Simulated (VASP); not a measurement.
# SnPbO2 (P4mm) in VASP: further runs

Aim: see how the results for SnPbO2 move with the level of theory and the settings. Levels: r2SCAN+rVV10, r2SCAN, PBE+D3(BJ). Tasks: single point, relaxation of cell and atoms.

All numbers are computed with VASP 6.6.1; they aren't measurements. Logs are shortened: lines on timing, memory, paths and dates and some standing lists are left out, and cuts for length are marked.

### Step 1. The cell of the first run

The structure is tetragonal, space group P4mm (No. 99). Conventional cell: a = 3.868 Å, b = 3.868 Å, c = 4.898 Å, α = 90.00°, β = 90.00°, γ = 90.00°. Sn (site symmetry 4mm) has 4 O at 2.19 Å within 2.9 Å. Pb (site symmetry 4mm) has 4 O at 2.34 Å within 3.1 Å. O (site symmetry 2mm) has 2 Sn at 2.19 Å and 2 Pb at 2.34 Å and 4 O at 2.74 Å within 2.9 Å.

### Step 2. Single point, r2SCAN+rVV10

POSCAR reads:

```
SnPbO2
1.0
    3.8682734874      0.0000000000      0.0000000000
    0.0000000000      3.8682734874      0.0000000000
    0.0000000000      0.0000000000      4.8975261426
Sn Pb O
1 1 2
Direct
    0.0000000000      0.0000000000      0.2247945222
    0.5000000000      0.5000000000      0.7456934246
    0.5000000000      0.0000000000      0.0147560265
    0.0000000000      0.5000000000      0.0147560265
```

INCAR.step1 reads:

```
SYSTEM = SnPbO2
ALGO = Normal ; EDIFF = 1E-4
ENCUT = 520 ; GGA = PE
ISMEAR = -1 ; LASPH = .True.
LCHARG = .False. ; LREAL = .False.
LWAVE = .True. ; NBANDS = 28
NELM = 80 ; PREC = Accurate
SIGMA = 0.02
```

INCAR.step2 reads:

```
SYSTEM = SnPbO2
ALGO = Normal ; BPARAM = 11.95
CPARAM = 0.0093 ; EDIFF = 1E-7
ENCUT = 520 ; ISIF = 2
ISMEAR = -1 ; ISTART = 1
IVDW_NL = 2 ; LASPH = .True.
LCHARG = .False. ; LMIXTAU = .True.
LREAL = .False. ; LUSE_VDW = .True.
LWAVE = .False. ; METAGGA = R2SCAN
NBANDS = 28 ; NELM = 80
PREC = Accurate ; SIGMA = 0.02
```

KPOINTS reads:

```
k-points
0
Gamma
  6 6 6
  0 0 0
```

Potentials or basis: VASP PAW PBE potentials, release 64 (Sn_d, Pb_d, O).

The run is started by

```sh
$ cat potpaw_PBE.64/Sn_d/POTCAR potpaw_PBE.64/Pb_d/POTCAR potpaw_PBE.64/O/POTCAR > POTCAR
$ cp INCAR.step1 INCAR
$ mpirun -np 1 vasp_std > vasp.out
$ cp INCAR.step2 INCAR
$ mpirun -np 1 vasp_std > vasp.out
```

OUTCAR:

```text
SYSTEM = SnPbO2
   BPARAM = 11.95
   EDIFF = 1E-7
   ENCUT = 520
   ISIF = 2
   ISMEAR = -1
   ISTART = 1
   IVDW_NL = 2
   LASPH = .True.
   LREAL = .False.
   METAGGA = R2SCAN
   NELM = 80
   PREC = Accurate

 ion  position               nearest neighbor table
   1  0.000  0.000  0.225-   3 2.19   4 2.19   4 2.19   3 2.19   2 3.60   2 3.60   2 3.60   2 3.60
                             2 3.74   2 3.74   2 3.74   2 3.74
   2  0.500  0.500  0.746-   3 2.34   4 2.34   3 2.34   4 2.34   1 3.60   1 3.60   1 3.60   1 3.60
                             1 3.74   1 3.74   1 3.74   1 3.74
   3  0.500  0.000  0.015-   1 2.19   1 2.19   2 2.34   2 2.34
   4  0.000  0.500  0.015-   1 2.19   1 2.19   2 2.34   2 2.34

  LATTYP: Found a simple tetragonal cell.
 ALAT       =     3.8682734874
 C/A-ratio  =     1.2660754620

  Lattice vectors:

 A1 = (   3.8682734874,   0.0000000000,   0.0000000000)
 A2 = (   0.0000000000,   3.8682734874,   0.0000000000)
 A3 = (   0.0000000000,   0.0000000000,   4.8975261426)

Analysis of symmetry for initial positions (statically):
=====================================================================
 Subroutine PRICEL returns:
 Original cell was already a primitive cell.

 Routine SETGRP: Setting up the symmetry group for a
 simple tetragonal supercell.

 Subroutine GETGRP returns: Found  8 space group operations
 (whereof  8 operations were pure point group operations)
 out of a pool of 16 trial point group operations.

The static configuration has the point symmetry C_4v.

Analysis of symmetry for dynamics (positions and initial velocities):
=====================================================================
 Subroutine PRICEL returns:
 Original cell was already a primitive cell.

 Routine SETGRP: Setting up the symmetry group for a
 simple tetragonal supercell.

 Subroutine GETGRP returns: Found  8 space group operations
 (whereof  8 operations were pure point group operations)
 out of a pool of 16 trial point group operations.

The dynamic configuration has the point symmetry C_4v.

 Subroutine INISYM returns: Found  8 space group operations
 (whereof  8 operations are pure point group operations),
 and found     1 'primitive' translations

----------------------------------------------------------------------------------------

                                     Primitive cell

  volume of cell :      73.2843

[... 86 lines left out ...]
   ISPIN  =      1    spin polarized calculation?
   LNONCOLLINEAR =      F non collinear calculations
   LSORBIT =      F    spin-orbit coupling
   LASPH  =      T    aspherical Exc in radial PAW
   ENCUT  =  520.0 eV  38.22 Ry    6.18 a.u.   7.19  7.19  9.11*2*pi/ulx,y,z
   NELM   =     80;   NELMIN=  2; NELMDL=  0     # of ELM steps
   EDIFF  = 0.1E-06   stopping-criterion for ELM
   LREAL  =      F    real-space projection
   EDIFFG = 0.1E-05   stopping-criterion for IOM
   NSW    =      0    number of steps for IOM
   IBRION =     -1    ionic relax: 0-MD 1-quasi-New 2-CG
   NFREE  =      0    steps in history (QN), initial steepest desc. (CG)
   ISIF   =      2    stress and relaxation
   ISYM   =      2    0-nonsym 1-usesym 2-fastsym
   POTIM  = 0.5000    time-step for ionic-motion
   TEBEG  =    0.0;   TEEND  =   0.0 temperature during run
   PSTRESS=    0.0 pullay stress
   NELECT =      40.0000    total number of electrons
   NUPDOWN=      -1.0000    fix difference up-down
   EMIN   =  10.00;   EMAX   =-10.00  energy-range for DOS
   EFERMI =   0.00;   METHOD = LEGACY
   ISMEAR =    -1;   SIGMA  =   0.02  broadening in eV -4-tet -1-fermi 0-gaus
   EFERMI_NEDOS =   21; number of points for ismear=-14 and -15
   IALGO  =     38    algorithm
   IMIX   =      4    mixing-type and parameters
     AMIX     =   0.40;   BMIX     =  1.00
     AMIX_MAG =   1.60;   BMIX_MAG =  1.00
  volume/ion in A,a.u.               =      18.32       123.64
  Fermi-wavevector in a.u.,A,eV,Ry     =   1.337902  2.528269 24.354198  1.789983
  Thomas-Fermi vector in A             =   2.466415
   LORBIT       =      0    0 simple, 1 ext, 2 COOP (PROOUT), +10 PAW based schemes
   METAGGA = R2SCAN    functional components
   LHFCALC =     F    Hartree Fock is set to
   AEXX    =    0.0000 exact exchange contribution
   IVDW_NL    =     2    kernel type
   BPARAM     =11.9500
   IVDW    =     0    specifies the selected vdW correction
   LEPSILON=     F    determine dielectric tensor
   LRPA    =     F    only Hartree local field effects (RPA)
 non-spin polarized calculation
  energy-cutoff  :      520.00
  volume of cell :       73.28
 maximum number of plane-waves:      2004
 NGX is ok and might be reduce to    30
   NGX = 15   NGY = 15   NGZ = 19

 number of electron      40.0000000 magnetization

 Free energy of the ion-electron system (eV)
  ---------------------------------------------------
  ext. energy  EPLUGINS =         0.00000000
  ---------------------------------------------------
  free energy    TOTEN  =       -97.18247958 eV

  energy without entropy =      -97.18247958  energy(sigma->0) =      -97.18247958

 E-fermi :   6.5614     XC(G=0): -10.8675

 val. band max:        6.2017788553   @ k =   0.0000   0.0000   0.0000
 cond. band min:       6.9487599951   @ k =   0.5000   0.5000   0.0000
 fundamental gap:      0.7469811398
 Fermi energy:         6.5613777524

 k-point     1 :       0.0000    0.0000    0.0000
  band No.  band energies     occupation
      1     -15.9046      2.00000
      2     -15.4831      2.00000
      3     -15.4671      2.00000
      4     -15.4671      2.00000
      5     -15.4199      2.00000
      6     -14.3447      2.00000
[... 733 lines left out ...]
     27      16.1418      0.00000
     28      16.2149      0.00000

 [... further k-points ...]
[... 5 lines left out ...]
  --------------------------------------------------------------------------------------
  -------------------------------------------------------------------------------------
  Total        0.3264362      0.3264362      0.2751476      0.0000000      0.0000000      0.0000000
  in kB        7.1367054      7.1367054      6.0154104      0.0000000      0.0000000      0.0000000
  external PRESSURE =       6.7629404 kB  Pullay stress =       0.0000000 kB

 VOLUME and BASIS-vectors are now :
 -----------------------------------------------------------------------------
  energy-cutoff  :      520.00
  volume of cell :       73.28
      direct lattice vectors                 reciprocal lattice vectors
     3.868273487  0.000000000  0.000000000     0.258513263  0.000000000  0.000000000
     0.000000000  3.868273487  0.000000000     0.000000000  0.258513263  0.000000000
     0.000000000  0.000000000  4.897526143     0.000000000  0.000000000  0.204184719

 POSITION                                       TOTAL-FORCE (eV/Angst)
 -----------------------------------------------------------------------------------
      0.00000      0.00000      1.10094         0.000000     -0.000000      0.128286
      1.93414      1.93414      3.65205         0.000000      0.000000     -0.139941
      1.93414      0.00000      0.07227         0.000000     -0.000000      0.005828
      0.00000      1.93414      0.07227         0.000000     -0.000000      0.005828
 -----------------------------------------------------------------------------------
    total drift:                                0.000000     -0.000000     -0.001996

  FREE ENERGIE OF THE ION-ELECTRON SYSTEM (eV)
  ---------------------------------------------------
  free  energy   TOTEN  =       -97.1824795769 eV

  energy  without entropy=      -97.1824795768  energy(sigma->0) =      -97.18247958
```

It took 2.3 min on 1 thread of Intel Xeon 6975P-C (Granite Rapids), shared host; peak memory 0.36 GiB.

Results:

| Quantity | Value |
| --- | --- |
| Free energy | -97.1825 eV |
| Pressure | 0.7 GPa |
| Largest force | 0.140 eV/Å |
| Band gap on the k mesh | 0.75 eV (least direct gap 2.07 eV) |

Forces in eV/Å, atoms in the order of the input:
```
Sn   0.000  0.000  0.128
Pb   0.000  0.000 -0.140
O    0.000  0.000  0.006
O    0.000  0.000  0.006
```

Caveat: the PAW data sets were made with another functional, which shifts forces and pressure a little; spin-orbit coupling is left out, which moves the levels of the heavy elements. A k mesh can miss the band edges.

### Step 3. Single point, r2SCAN

POSCAR is that of step 2.

INCAR.step1 reads:

```
ALGO     = Normal         # electronic algorithm
EDIFF    = 1E-4           # SCF threshold, eV
ENCUT    = 520            # plane-wave cutoff, eV
GGA      = PE             # functional
ISMEAR   = 0              # smearing method
LASPH    = T              # aspherical terms in the spheres
LCHARG   = F              # write CHGCAR
LREAL    = F              # projectors in reciprocal space
LWAVE    = T              # write WAVECAR
NBANDS   = 28             # bands
NELM     = 60             # most SCF steps
PREC     = Accurate       # precision mode
SIGMA    = 0.01           # smearing width, eV
```

INCAR.step2 reads:

```
ALGO     = Normal         # electronic algorithm
EDIFF    = 1E-6           # SCF threshold, eV
ENCUT    = 520            # plane-wave cutoff, eV
ISIF     = 2              # what is computed and relaxed
ISMEAR   = 0              # smearing method
ISTART   = 1            
LASPH    = T              # aspherical terms in the spheres
LCHARG   = T              # write CHGCAR
LELF     = T              # ELF
LMIXTAU  = T            
LREAL    = F              # projectors in reciprocal space
LVHAR    = T            
LWAVE    = F              # write WAVECAR
METAGGA  = R2SCAN         # meta-GGA
NBANDS   = 28             # bands
NELM     = 60             # most SCF steps
PREC     = Accurate       # precision mode
SIGMA    = 0.01           # smearing width, eV
```

KPOINTS reads:

```
k-points
0
Gamma
  6 6 6
```

Potentials or basis: VASP PAW PBE potentials, release 64 (Sn_d, Pb_d, O).

The run is started by

```sh
$ cat potpaw_PBE.64/Sn_d/POTCAR potpaw_PBE.64/Pb_d/POTCAR potpaw_PBE.64/O/POTCAR > POTCAR
$ cp INCAR.step1 INCAR
$ mpirun -np 1 vasp_std > vasp.out
$ cp INCAR.step2 INCAR
$ mpirun -np 1 vasp_std > vasp.out
```

OUTCAR:

```text
EDIFF = 1E-6
   ENCUT = 520
   ISIF = 2
   ISMEAR = 0
   ISTART = 1
   LASPH = T
   LREAL = F
   METAGGA = R2SCAN
   NELM = 60
   PREC = Accurate

 ion  position               nearest neighbor table
   1  0.000  0.000  0.225-   3 2.19   4 2.19   4 2.19   3 2.19   2 3.60   2 3.60   2 3.60   2 3.60
                             2 3.74   2 3.74   2 3.74   2 3.74
   2  0.500  0.500  0.746-   3 2.34   4 2.34   3 2.34   4 2.34   1 3.60   1 3.60   1 3.60   1 3.60
                             1 3.74   1 3.74   1 3.74   1 3.74
   3  0.500  0.000  0.015-   1 2.19   1 2.19   2 2.34   2 2.34
[... 948 lines left out ...]
  --------------------------------------------------------------------------------------
  -------------------------------------------------------------------------------------
  Total        0.8208833      0.8208833      0.7678704      0.0000000      0.0000000      0.0000000
  in kB       17.9465477     17.9465477     16.7875528      0.0000000      0.0000000      0.0000000
  external PRESSURE =      17.5602161 kB  Pullay stress =       0.0000000 kB

 VOLUME and BASIS-vectors are now :
 -----------------------------------------------------------------------------
  energy-cutoff  :      520.00
  volume of cell :       73.28
      direct lattice vectors                 reciprocal lattice vectors
     3.868273487  0.000000000  0.000000000     0.258513263  0.000000000  0.000000000
     0.000000000  3.868273487  0.000000000     0.000000000  0.258513263  0.000000000
     0.000000000  0.000000000  4.897526143     0.000000000  0.000000000  0.204184719

 POSITION                                       TOTAL-FORCE (eV/Angst)
 -----------------------------------------------------------------------------------
      0.00000      0.00000      1.10094         0.000000     -0.000000      0.108629
      1.93414      1.93414      3.65205         0.000000      0.000000     -0.111176
      1.93414      0.00000      0.07227         0.000000     -0.000000      0.001273
      0.00000      1.93414      0.07227        -0.000000     -0.000000      0.001273
 -----------------------------------------------------------------------------------
    total drift:                                0.000000     -0.000000     -0.001450

  FREE ENERGIE OF THE ION-ELECTRON SYSTEM (eV)
  ---------------------------------------------------
  free  energy   TOTEN  =       -98.2736357840 eV

  energy  without entropy=      -98.2736357840  energy(sigma->0) =      -98.27363578
```

OUTCAR.step1:

```text
EDIFF = 1E-4
   ENCUT = 520
   GGA = PE
   ISMEAR = 0
[... 976 lines left out ...]
      0.00000      0.00000      1.10094         0.000000     -0.000000      0.549722
      1.93414      1.93414      3.65205         0.000000      0.000000     -0.421671
      1.93414      0.00000      0.07227        -0.000000     -0.000000     -0.064025
      0.00000      1.93414      0.07227        -0.000000     -0.000000     -0.064025
 -----------------------------------------------------------------------------------
    total drift:                                0.000000     -0.000000     -0.000184

  FREE ENERGIE OF THE ION-ELECTRON SYSTEM (eV)
  ---------------------------------------------------
  free  energy   TOTEN  =       -22.0786043000 eV

  energy  without entropy=      -22.0786043000  energy(sigma->0) =      -22.07860430
```

OSZICAR.step1:

```text
N       E                     dE             d eps       ncg     rms          rms(c)
DAV:   1     0.474778671509E+03    0.47478E+03   -0.20049E+04  2268   0.197E+03
DAV:   2     0.476489461978E+02   -0.42713E+03   -0.40987E+03  2284   0.525E+02
DAV:   3    -0.226157673902E+02   -0.70265E+02   -0.68719E+02  2680   0.201E+02
DAV:   4    -0.261009581126E+02   -0.34852E+01   -0.34696E+01  2572   0.476E+01
DAV:   5    -0.262050599701E+02   -0.10410E+00   -0.10409E+00  2624   0.904E+00    0.120E+01
DAV:   6    -0.221461820668E+02    0.40589E+01   -0.19855E+01  3508   0.481E+01    0.505E+00
DAV:   7    -0.220972265554E+02    0.48956E-01   -0.22408E+00  2676   0.984E+00    0.251E+00
DAV:   8    -0.220883121834E+02    0.89144E-02   -0.42350E-01  2600   0.447E+00    0.790E-01
DAV:   9    -0.220770989860E+02    0.11213E-01   -0.64576E-02  3428   0.250E+00    0.216E-01
DAV:  10    -0.220788719166E+02   -0.17729E-02   -0.10731E-02  2704   0.847E-01    0.136E-01
DAV:  11    -0.220785892056E+02    0.28271E-03   -0.25205E-03  3452   0.469E-01    0.402E-02
DAV:  12    -0.220786043000E+02   -0.15094E-04   -0.29534E-04  2288   0.130E-01
   1 F= -.22078604E+02 E0= -.22078604E+02  d E =-.616970E-29
```

It took 2 min on 1 thread of Intel Xeon 6975P-C (Granite Rapids), shared host; peak memory 0.23 GiB.

What came out:

- Free energy: -98.2736 eV
- Pressure: 1.8 GPa
- Largest force: 0.111 eV/Å
- Band gap on the k mesh: 0.78 eV (least direct gap 2.11 eV)

Forces in eV/Å, atoms in the order of the input:
```
Sn   0.000  0.000  0.109
Pb   0.000  0.000 -0.111
O    0.000  0.000  0.001
O    0.000  0.000  0.001
```

Levels at points of the mesh, in eV from the valence-band top:
```
           k point  band 16  band 17  band 18  band 19  band 20  band 21  band 22  band 23  band 24  band 25
(0.00, 0.00, 0.00)    -5.69    -2.90    -2.66    -2.66     0.00     2.72     5.37     5.37     5.44     6.82
(0.50, 0.00, 0.00)    -4.47    -4.34    -3.90    -2.72    -2.13     3.51     3.79     6.41     6.52     6.95
(0.50, 0.50, 0.00)    -4.57    -2.71    -2.25    -1.83    -1.33     0.78     0.78     4.70     5.78     8.15
(0.00, 0.00, 0.50)    -3.62    -2.94    -2.68    -2.68    -1.76     2.23     3.72     3.72     4.24     9.11
(0.50, 0.00, 0.50)    -4.67    -4.60    -3.84    -2.08    -1.06     3.08     3.13     6.01     6.55     7.28
(0.50, 0.50, 0.50)    -5.05    -3.52    -2.25    -1.96    -1.84     3.04     3.04     4.96     4.96     5.90
```

Caveat: the PAW data sets were made with another functional, which shifts forces and pressure a little; spin-orbit coupling is left out, which moves the levels of the heavy elements. A k mesh can miss the band edges.

(Continued in part 2 of 2.)
